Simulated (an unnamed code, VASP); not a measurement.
**One calculation of Zr4Si3, two programs**

```xyz
14
Lattice="-3.9785 3.9785 3.9785 3.9785 -3.9785 3.9785 3.9785 3.9785 -3.9785" Properties=species:S:1:pos:R:3 pbc="T T T"
Zr    1.4444    5.4229   -1.4444
Zr    3.4336    0.5449   -0.5449
Zr   -1.4444    1.4444    5.4229
Zr   -0.5449    3.4336    0.5449
Zr    0.5449    0.5449    0.5449
Zr    5.4229   -1.4444    1.4444
Zr    0.5449   -0.5449    3.4336
Zr    2.5342    2.5342    2.5342
Si    0.0000    1.9893    2.9839
Si    5.9678    0.9946    0.0000
Si    0.9946    0.0000    5.9678
Si    0.0000    5.9678    0.9946
Si    1.9893    2.9839    0.0000
Si    2.9839    0.0000    1.9893
```

Alike in both runs: functional PBE; k mesh 6 × 6 × 6; occupations gaussian, width 0.1 eV; no spin polarisation.

The unnamed code relaxed the structure, and its values are those at the end. VASP's run is a single point on that final structure, the one shown.

|  | VASP | unnamed code |
| --- | --- | --- |
| version | VASP 6.6.1 | unnamed code |
| potentials or method | VASP PAW PBE potentials, release 64 (Zr_sv, Si) | scalar-relativistic, plane waves, PAW |
| plane-wave cutoff (eV) | 500 | 420 |
| valence electrons in the cell | 120 | 120 |

|  | VASP | unnamed code | unnamed code less VASP |
| --- | --- | --- | --- |
| gap on the k mesh at the Fermi level (eV) | none | none | - |
| pressure (GPa) | 9.0 | 8.9 | -0.08 |

A gap of «none» marks a metal or a gap that the smearing closes. The unnamed code's warnings: stress scf threshold loose.

Run times:

|  | unnamed code | VASP |
| --- | --- | --- |
| wall time | 51 s | not given |
| run on | 1 thread | 1 core |
| processor | Intel Xeon Platinum 8488C (Sapphire Rapids) | virtual AMD Turin |
| launch command | `dft run input.yaml --threads 1 --pin off --max-ram 2560MiB --backend cpu --events-out ev --progress --plain --runs-dir out` | `mpirun -np 1 vasp_std > vasp.out` |

Each run was timed once on a host shared with other jobs, which can slow it. The unnamed code's time covers its whole relaxation, of 3 steps. The unnamed code was a development build.
